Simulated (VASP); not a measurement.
# B (P4/mmm) in VASP: a series of runs

The runs below take B through relaxation of cell and atoms, single point, with PBE.

Program: VASP 6.6.1. These are calculated values, not measurements. Logs are shortened: lines on timing, memory, paths and dates and some standing lists are left out, and cuts for length are marked.

**1. The cell of the first run**

The structure is tetragonal, space group P4/mmm (No. 123). The conventional cell has a = 2.083 Å, b = 2.083 Å, c = 3.565 Å, α = 90.00°, β = 90.00°, γ = 90.00°. Within 2.2 Å of B (site symmetry 4mm) lie 6 B at 1.65 to 2.08 Å.

The cell was generated, and may not be a known phase.

**2. Relaxation of cell and atoms, PBE**

INCAR reads:

```
SYSTEM = B
ALGO = Normal ; EDIFF = 1E-7
EDIFFG = -0.04 ; ENCUT = 500
GGA = PE ; GGA_COMPAT = .FALSE.
IBRION = 2 ; ISIF = 3
ISMEAR = 0 ; LASPH = .TRUE.
LCHARG = .FALSE. ; LREAL = .FALSE.
LWAVE = .FALSE. ; NELM = 120
NELMIN = 4 ; NSW = 90
PREC = Accurate ; SIGMA = 0.1
```

KPOINTS reads:

```
k-points
0
G
  8 8 6
  0 0 0
```

POSCAR reads:

```
B
1.0
    2.0831484500      0.0000000000      0.0000000000
    0.0000000000      2.0831484500      0.0000000000
    0.0000000000      0.0000000000      3.5652066700
B
2
Direct
    0.0000000000      0.0000000000      0.7318476600
    0.0000000000      0.0000000000      0.2681523400
```

Potentials or basis: VASP PAW PBE potentials, release 64 (B).

On the command line:

```console
$ cat potpaw_PBE.64/B/POTCAR > POTCAR
$ mpirun -np 1 vasp_std > vasp.out
```

OUTCAR:

```text
SYSTEM = B
   EDIFF = 1E-7
   EDIFFG = -0.04
   ENCUT = 500
   GGA = PE
   IBRION = 2
   ISIF = 3
   ISMEAR = 0
   LASPH = .TRUE.
   LREAL = .FALSE.
   NELM = 120
   NELMIN = 4
   NSW = 90
   PREC = Accurate

 ion  position               nearest neighbor table
   1  0.000  0.000  0.732-   2 1.65   2 1.91
   2  0.000  0.000  0.268-   1 1.65   1 1.91

  LATTYP: Found a simple tetragonal cell.
 ALAT       =     2.0831484500
 C/A-ratio  =     1.7114510826

  Lattice vectors:

 A1 = (   2.0831484500,   0.0000000000,   0.0000000000)
 A2 = (   0.0000000000,   2.0831484500,   0.0000000000)
 A3 = (   0.0000000000,   0.0000000000,   3.5652066700)

Analysis of symmetry for initial positions (statically):
=====================================================================
 Subroutine PRICEL returns:
 Original cell was already a primitive cell.

 Routine SETGRP: Setting up the symmetry group for a
 simple tetragonal supercell.

 Subroutine GETGRP returns: Found 16 space group operations
 (whereof 16 operations were pure point group operations)
 out of a pool of 16 trial point group operations.

The static configuration has the point symmetry D_4h.

Analysis of symmetry for dynamics (positions and initial velocities):
=====================================================================
 Subroutine PRICEL returns:
 Original cell was already a primitive cell.

 Routine SETGRP: Setting up the symmetry group for a
 simple tetragonal supercell.

 Subroutine GETGRP returns: Found 16 space group operations
 (whereof 16 operations were pure point group operations)
 out of a pool of 16 trial point group operations.

The dynamic configuration has the point symmetry D_4h.

 Subroutine INISYM returns: Found 16 space group operations
 (whereof 16 operations are pure point group operations),
 and found     1 'primitive' translations

----------------------------------------------------------------------------------------

                                     Primitive cell

  volume of cell :      15.4712

  direct lattice vectors                    reciprocal lattice vectors
     2.083148450  0.000000000  0.000000000     0.480042601  0.000000000  0.000000000
     0.000000000  2.083148450  0.000000000     0.000000000  0.480042601  0.000000000
     0.000000000  0.000000000  3.565206670     0.000000000  0.000000000  0.280488648

  length of vectors
     2.083148450  2.083148450  3.565206670     0.480042601  0.480042601  0.280488648

  position of ions in fractional coordinates (direct lattice)
     0.000000000  0.000000000  0.731847660
     0.000000000  0.000000000  0.268152340

  ion indices of the primitive-cell ions
   primitive index   ion index
                 1           1
                 2           2

----------------------------------------------------------------------------------------

 KPOINTS: k-points

Automatic generation of k-mesh.
 Grid dimensions read from file:
 generate k-points for:    8    8    6

 Generating k-lattice:

  Cartesian coordinates                     Fractional coordinates (reciprocal lattice)
     0.060005325  0.000000000  0.000000000     0.125000000  0.000000000  0.000000000
     0.000000000  0.060005325  0.000000000     0.000000000  0.125000000  0.000000000
     0.000000000  0.000000000  0.046748108     0.000000000  0.000000000  0.166666667

  Length of vectors
     0.060005325  0.060005325  0.046748108

  Shift w.r.t. Gamma in fractional coordinates (k-lattice)
     0.000000000  0.000000000  0.000000000

 Subroutine IBZKPT returns following result:
 ===========================================

 Found     60 irreducible k-points:

 Following reciprocal coordinates:
            Coordinates               Weight
  0.000000  0.000000  0.000000      1.000000
  0.125000  0.000000  0.000000      4.000000
  0.250000  0.000000  0.000000      4.000000
  0.375000  0.000000  0.000000      4.000000
  0.500000  0.000000  0.000000      2.000000
  0.125000  0.125000  0.000000      4.000000
[... 16 lines left out ...]
  0.375000  0.125000  0.166667     16.000000
  0.500000  0.125000  0.166667      8.000000
 [... further k-points ...]
   k-points           NKPTS =     60   k-points in BZ     NKDIM =     60   number of bands    NBANDS=      7
   number of dos      NEDOS =    301   number of ions     NIONS =      2
   total plane-waves  NPLWV =   7168
   dimension x,y,z NGX =    16 NGY =   16 NGZ =   28
   dimension x,y,z NGXF=    32 NGYF=   32 NGZF=   56
   ions per type =               2
   NGX,Y,Z   is equivalent  to a cutoff of  12.77, 12.77, 13.06 a.u.
   NGXF,Y,Z  is equivalent  to a cutoff of  25.54, 25.54, 26.11 a.u.
 SYSTEM =  B
   PREC   = accura    normal or accurate (medium, high low for compatibility)
   ISTART =      0    job   : 0-new  1-cont  2-samecut
   ICHARG =      2    charge: 1-file 2-atom 10-const
   ISPIN  =      1    spin polarized calculation?
   LNONCOLLINEAR =      F non collinear calculations
   LSORBIT =      F    spin-orbit coupling
   LASPH  =      T    aspherical Exc in radial PAW
   ENCUT  =  500.0 eV  36.75 Ry    6.06 a.u.   3.80  3.80  6.50*2*pi/ulx,y,z
   NELM   =    120;   NELMIN=  4; NELMDL= -5     # of ELM steps
   EDIFF  = 0.1E-06   stopping-criterion for ELM
   LREAL  =      F    real-space projection
   EDIFFG = -.4E-01   stopping-criterion for IOM
   NSW    =     90    number of steps for IOM
   IBRION =      2    ionic relax: 0-MD 1-quasi-New 2-CG
   NFREE  =      1    steps in history (QN), initial steepest desc. (CG)
   ISIF   =      3    stress and relaxation
   ISYM   =      2    0-nonsym 1-usesym 2-fastsym
   POTIM  = 0.5000    time-step for ionic-motion
   TEBEG  =    0.0;   TEEND  =   0.0 temperature during run
   PSTRESS=    0.0 pullay stress
   NELECT =       6.0000    total number of electrons
   NUPDOWN=      -1.0000    fix difference up-down
   EMIN   =  10.00;   EMAX   =-10.00  energy-range for DOS
   EFERMI =   0.00;   METHOD = LEGACY
   ISMEAR =     0;   SIGMA  =   0.10  broadening in eV -4-tet -1-fermi 0-gaus
   EFERMI_NEDOS =   21; number of points for ismear=-14 and -15
   IALGO  =     38    algorithm
   IMIX   =      4    mixing-type and parameters
     AMIX     =   0.40;   BMIX     =  1.00
     AMIX_MAG =   1.60;   BMIX_MAG =  1.00
  volume/ion in A,a.u.               =       7.74        52.20
  Fermi-wavevector in a.u.,A,eV,Ry     =   1.193851  2.256052 19.392121  1.425281
  Thomas-Fermi vector in A             =   2.329856
   LORBIT       =      0    0 simple, 1 ext, 2 COOP (PROOUT), +10 PAW based schemes
   GGA     = PE    functional components
   LHFCALC =     F    Hartree Fock is set to
   AEXX    =    0.0000 exact exchange contribution
   IVDW    =     0    specifies the selected vdW correction
   LEPSILON=     F    determine dielectric tensor
   LRPA    =     F    only Hartree local field effects (RPA)
 conjugate gradient relaxation of ions
 non-spin polarized calculation
 Gauss-broadening in eV      SIGMA  =   0.10
  energy-cutoff  :      500.00
  volume of cell :       15.47
 maximum number of plane-waves:       409
 NGX is ok and might be reduce to    16

--------------------------------------- Ionic step        1  -------------------------------------------

 number of electron       6.0000001 magnetization

 Free energy of the ion-electron system (eV)
  ---------------------------------------------------
  ext. energy  EPLUGINS =         0.00000000
  ---------------------------------------------------
  free energy    TOTEN  =       -10.92177192 eV

  energy without entropy =      -10.91988295  energy(sigma->0) =      -10.92082743

------------------------ aborting loop because EDIFF is reached ----------------------------------------

  FORCE on cell =-STRESS in cart. coord.  units (eV):
  Direction    XX          YY          ZZ          XY          YZ          ZX
  --------------------------------------------------------------------------------------
  -------------------------------------------------------------------------------------
  Total       -1.9981688     -1.9981688      0.1841926      0.0000000     -0.0000000      0.0000000
  in kB     -206.9272083   -206.9272083     19.0746997      0.0000000     -0.0000000      0.0000000
  external PRESSURE =    -131.5932389 kB  Pullay stress =       0.0000000 kB

 VOLUME and BASIS-vectors are now :
 -----------------------------------------------------------------------------
  energy-cutoff  :      500.00
  volume of cell :       15.47
      direct lattice vectors                 reciprocal lattice vectors
     2.083148450  0.000000000  0.000000000     0.480042601  0.000000000  0.000000000
     0.000000000  2.083148450  0.000000000     0.000000000  0.480042601  0.000000000
     0.000000000  0.000000000  3.565206670     0.000000000  0.000000000  0.280488648
[... 253 lines left out ...]
 POSITION                                       TOTAL-FORCE (eV/Angst)
 -----------------------------------------------------------------------------------
      0.00000      1.92008      2.72310         0.000000     -0.000000      0.010221
      1.92008     -0.00000      0.90824        -0.000000      0.000000     -0.010221
 -----------------------------------------------------------------------------------
    total drift:                                0.000000      0.000000     -0.000000

  FREE ENERGIE OF THE ION-ELECTRON SYSTEM (eV)
  ---------------------------------------------------
  free  energy   TOTEN  =       -11.2358368254 eV

  energy  without entropy=      -11.2318800115  energy(sigma->0) =      -11.23385842

--------------------------------------- Ionic step        9  -------------------------------------------

 number of electron       6.0000000 magnetization

 Free energy of the ion-electron system (eV)
  ---------------------------------------------------
  ext. energy  EPLUGINS =         0.00000000
  ---------------------------------------------------
  free energy    TOTEN  =       -11.23633744 eV

  energy without entropy =      -11.23256351  energy(sigma->0) =      -11.23445048

 E-fermi :   6.8604     XC(G=0): -12.3459

 val. band max:        6.8269854471   @ k =   0.3750   0.3750   0.3333
 cond. band min:       6.8949473099   @ k =   0.5000   0.2500   0.1667
 fundamental gap:      0.0679618628
 Fermi energy:         6.8604109590

 k-point     1 :       0.0000    0.0000    0.0000
  band No.  band energies     occupation
      1      -8.7639      2.00000
      2      -1.0519      2.00000
      3       1.8827      2.00000
      4      19.3330      0.00000
      5      19.3330      0.00000
      6      22.8648      0.00000
      7      23.9993      0.00000

 k-point     2 :       0.1250    0.0000    0.0000
  band No.  band energies     occupation
      1      -8.2527      2.00000
      2      -0.5122      2.00000
      3       2.2503      2.00000
      4      15.4184      0.00000
      5      19.7467      0.00000
      6      21.6016      0.00000
      7      23.2511      0.00000
[... 201 lines left out ...]
 k-point    23 :       0.3750    0.1250    0.1667
  band No.  band energies     occupation
      1      -3.4402      2.00000
      2       2.1624      2.00000
      3       4.6634      2.00000
      4       6.5849      1.99990
      5      13.0737      0.00000
      6      19.3522      0.00000
      7      20.0895      0.00000

 k-point    24 :       0.5000    0.1250    0.1667
  band No.  band energies     occupation
      1      -0.4838      2.00000
      2       0.7678      2.00000
      3       4.5174      2.00000
      4       5.4221      2.00000
      5      12.5980      0.00000
      6      17.6008      0.00000
      7      20.3128      0.00000

 [... further k-points ...]

------------------------ aborting loop because EDIFF is reached ----------------------------------------

  FORCE on cell =-STRESS in cart. coord.  units (eV):
  Direction    XX          YY          ZZ          XY          YZ          ZX
  --------------------------------------------------------------------------------------
  -------------------------------------------------------------------------------------
  Total       -0.0080278     -0.0080278     -0.0639336      0.0000000     -0.0000000     -0.0000000
  in kB       -0.9532210     -0.9532210     -7.5914791      0.0000000     -0.0000000     -0.0000000
  external PRESSURE =      -3.1659737 kB  Pullay stress =       0.0000000 kB

 VOLUME and BASIS-vectors are now :
 -----------------------------------------------------------------------------
  energy-cutoff  :      500.00
  volume of cell :       13.49
      direct lattice vectors                 reciprocal lattice vectors
     1.926752985 -0.000000000 -0.000000000     0.519007889 -0.000000000 -0.000000000
     0.000000000  1.926752985  0.000000000     0.000000000  0.519007889  0.000000000
     0.000000000 -0.000000000  3.634638921     0.000000000 -0.000000000  0.275130494

 POSITION                                       TOTAL-FORCE (eV/Angst)
 -----------------------------------------------------------------------------------
      1.92675     -0.00000      2.72639        -0.000000      0.000000     -0.009976
      0.00000      1.92675      0.90825         0.000000     -0.000000      0.009976
 -----------------------------------------------------------------------------------
    total drift:                                0.000000      0.000000     -0.000000

  FREE ENERGIE OF THE ION-ELECTRON SYSTEM (eV)
  ---------------------------------------------------
  free  energy   TOTEN  =       -11.2363374398 eV

  energy  without entropy=      -11.2325635144  energy(sigma->0) =      -11.23445048

 reached required accuracy - stopping structural energy minimisation
```

It took 18 s on 1 thread of Intel Xeon (Emerald Rapids), shared host; peak memory 0.12 GiB.

What came out:

```
Free energy                           : -11.2363 eV
Relaxed volume                        : 6.75 Å³/atom
Relaxed cell                          : a = 1.927 Å, b = 1.927 Å, c = 3.635 Å, α = 90.00°, β = 90.00°, γ = 90.00°
Space group after relaxing (to 0.1 Å) : P4/mmm (No. 123)
Energy gained by relaxing             : 157.3 meV/atom
Ionic steps                           : 9
Pressure after relaxing               : -0.3 GPa
Largest force after relaxing          : 0.010 eV/Å
Band gap on the k mesh                : zero (bands 3 and 4 overlap by 10.08 eV)
```

Forces in eV/Å, atoms in the order of the input:
```
B    0.000  0.000 -0.010
B    0.000  0.000  0.010
```

Stress tensor (GPa, compression positive):
```
-0.10  0.00  0.00
 0.00 -0.10  0.00
 0.00  0.00 -0.76
```

The path:
```csv
step,energy change (eV),largest force (eV/Å),pressure (GPa),volume (Å³)
1,0.0000,1.9039,-13.16,15.47
2,-0.2582,0.6845,-6.94,14.08
3,-0.2586,0.5370,-8.00,14.15
4,-0.3075,0.2803,4.29,13.26
5,-0.3075,0.2831,4.20,13.27
6,-0.3127,0.1529,0.29,13.45
7,-0.3141,0.0022,1.54,13.38
8,-0.3141,0.0102,1.47,13.39
9,-0.3146,0.0100,-0.32,13.49
```

Final structure:
```cif
data_structure
_symmetry_space_group_name_H-M 'P 1'
_symmetry_Int_Tables_number 1
_cell_length_a 1.9268
_cell_length_b 1.9268
_cell_length_c 3.6346
_cell_angle_alpha 90.000
_cell_angle_beta 90.000
_cell_angle_gamma 90.000
_cell_volume 13.49
loop_
_atom_site_label
_atom_site_type_symbol
_atom_site_fract_x
_atom_site_fract_y
_atom_site_fract_z
_atom_site_occupancy
B1 B 0.00000 0.00000 0.75011 1
B2 B 0.00000 0.00000 0.24989 1
```

Caveat: the k points lie up to 0.41 Å⁻¹ apart in the final cell, too coarse for converged energies and pressures of a metal.

**3. Single point, PBE**

INCAR reads:

```
SYSTEM = B
PREC = Accurate ; ENCUT = 500
EDIFF = 1E-6 ; ISMEAR = 0
SIGMA = 0.1 ; LREAL = .False.
LASPH = .True. ; NELM = 120
ALGO = Normal ; ISIF = 2
LWAVE = .False. ; LCHARG = .False.
GGA = PE ; NBANDS = 10
GGA_COMPAT = .False.
```

KPOINTS reads:

```
Automatic mesh
0
Gamma
  8 8 6
  0 0 0
```

POSCAR is that of step 2.

Potentials or basis: VASP PAW PBE potentials, release 64 (B).

On the command line:

```console
$ cat potpaw_PBE.64/B/POTCAR > POTCAR
$ mpirun -np 1 vasp_std > vasp.out
```

It used 7.3 s of CPU time on 1 thread of Intel(R) Xeon(R) Processor (Emerald Rapids), on a shared host.

The run converged. Its results:

```yaml
Free_energy: -10.9218 eV
Pressure: -13.2 GPa
Largest_force: 1.904 eV/Å
Band_gap_on_the_k_mesh: zero (bands 3 and 4 overlap by 9.02 eV)
```

Forces in eV/Å, atoms in the order of the input:
```
B    0.000  0.000  1.904
B    0.000  0.000 -1.904
```

Stress tensor (GPa, compression positive):
```
-20.69   0.00   0.00
  0.00 -20.69   0.00
  0.00   0.00   1.91
```

Levels at points of the mesh, in eV from the Fermi level:
| k point | band 1 | band 2 | band 3 | band 4 | band 5 | band 6 | band 7 | band 8 |
| --- | --- | --- | --- | --- | --- | --- | --- | --- |
| (0.00, 0.00, 0.00) | -14.81 | -6.99 | -3.46 | 9.01 | 9.01 | 14.67 | 14.67 | 18.18 |
| (0.50, 0.00, 0.00) | -7.76 | -7.75 | -2.81 | 0.40 | 4.40 | 8.72 | 11.81 | 16.80 |
| (0.50, 0.50, 0.00) | -3.03 | -3.03 | -0.63 | 1.08 | 4.26 | 4.26 | 6.60 | 13.82 |
| (0.00, 0.00, 0.50) | -13.03 | -11.84 | 4.69 | 7.76 | 10.53 | 10.53 | 12.02 | 12.02 |
| (0.50, 0.00, 0.50) | -6.60 | -5.66 | -5.26 | -4.34 | 9.25 | 13.08 | 13.15 | 14.63 |
| (0.50, 0.50, 0.50) | -1.14 | -1.14 | -0.59 | 0.32 | 0.32 | 1.01 | 9.10 | 9.99 |

Caveat: the k points lie up to 0.38 Å⁻¹ apart, too coarse for converged energies and pressures of a metal; forces of over 1 eV/Å act on the atoms, so gaps and moduli don't describe the material at rest.

The gap in the log of VASP goes by the Fermi energy; the results here count the filled bands.